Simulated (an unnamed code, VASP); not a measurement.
# Na2S in VASP and in the unnamed code

```xyz
12
Lattice="6.7070 0.0000 0.0000 0.0000 4.1200 0.0000 0.0000 0.0000 8.0250" Properties=species:S:1:pos:R:3 pbc="T T T"
Na    1.0109    1.0300    4.5789
Na    2.3426    3.0900    0.5664
Na    4.3644    1.0300    7.4586
Na    5.6961    3.0900    3.4461
Na    0.1864    1.0300    1.4257
Na    3.1671    3.0900    5.4382
Na    3.5399    1.0300    2.5868
Na    6.5206    3.0900    6.5993
S     1.6813    1.0300    7.1015
S     1.6722    3.0900    3.0890
S     5.0348    1.0300    4.9360
S     5.0257    3.0900    0.9235
```

Alike in both runs: functional PBE; k mesh 4 × 7 × 4; occupations fermi-dirac, width 0.02 eV; no spin polarisation.

The unnamed code relaxed the structure, and its values are those at the end. VASP's run is a single point on that final structure, the one shown.

|  | VASP | unnamed code |
| --- | --- | --- |
| version | VASP 6.6.1 | unnamed code |
| potentials or method | VASP PAW PBE potentials, release 64 (Na_pv, S) | plane-wave PAW, scalar-relativistic |
| plane-wave cutoff (eV) | 520 | 420 |
| valence electrons in the cell | 80 | 96 |

```csv
,VASP,unnamed code,unnamed code less VASP
gap on the k mesh at the Fermi level (eV),2.70,2.70,+0.002
pressure (GPa),6.6,6.6,-0.06
rms of the force components (eV/Å),0.006,0.006,-0.0006
```

VASP's potentials hold 80 valence electrons a cell and the unnamed code's 96, so a difference there can come from the potentials and not from the codes. The unnamed code's warnings: stress scf threshold loose.

How long it took:

|  | VASP | unnamed code |
| --- | --- | --- |
| wall time | not given | 59 s |
| run on | 1 core | 1 thread |
| processor | Intel Xeon Platinum 8488C (Sapphire Rapids) | Intel Xeon Platinum 8488C (Sapphire Rapids) |
| launch command | `mpirun -np 1 vasp_std > vasp.out` | `dft run input.yaml --threads 1 --pin off --max-ram 2560MiB --backend cpu --events-out ev --progress --plain --runs-dir out` |

Each time is that of a single run on a host shared with other jobs, which can slow it. The unnamed code's time covers its whole relaxation, of 4 steps. The unnamed code was a development build. These times show the scale of the cost.
